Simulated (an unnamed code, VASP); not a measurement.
Two plane-wave programs on PaAs2

```
CELL_PARAMETERS angstrom
3.97941 0.00000 0.00000
0.00000 3.97941 0.00000
0.00000 0.00000 8.15038
ATOMIC_POSITIONS crystal
As 0.00000 0.50000 0.33000
As 0.50000 0.00000 0.67000
As 0.00000 0.00000 0.00000
As 0.50000 0.50000 0.00000
Pa 0.00000 0.50000 0.73500
Pa 0.50000 0.00000 0.26500
```

Alike in both runs: task single point; functional r2SCAN; k mesh 7 × 7 × 3; no spin polarisation.

|  | VASP | unnamed code |
| --- | --- | --- |
| version | VASP 6.6.1 | unnamed code |
| potentials or method | VASP PAW PBE potentials, release 64 (As, Pa) | PAW plane waves |
| plane-wave cutoff (eV) | 800 | 500 |
| occupations | methfessel-paxton of order 1, width 0.0363 eV | cold, width 0.0363 eV |
| valence electrons in the cell | 46 | 86 |

|  | VASP | unnamed code | unnamed code less VASP |
| --- | --- | --- | --- |
| pressure (GPa) | 4.3 | 4.3 | +0.03 |
| traceless stress, the component that is largest in VASP (GPa) | -0.94 | -0.93 | +0.014 |
| rms of the force components (eV/Å) | 0.576 | 0.578 | +0.0017 |

VASP's potentials were made for PBE, not for r2SCAN. Atom by atom the forces differ by 0.006 eV/Å (rms over components). VASP's potentials hold 46 valence electrons a cell and the unnamed code's 86, so a difference there can come from the potentials and not from the codes.

Spin-orbit coupling is off throughout.
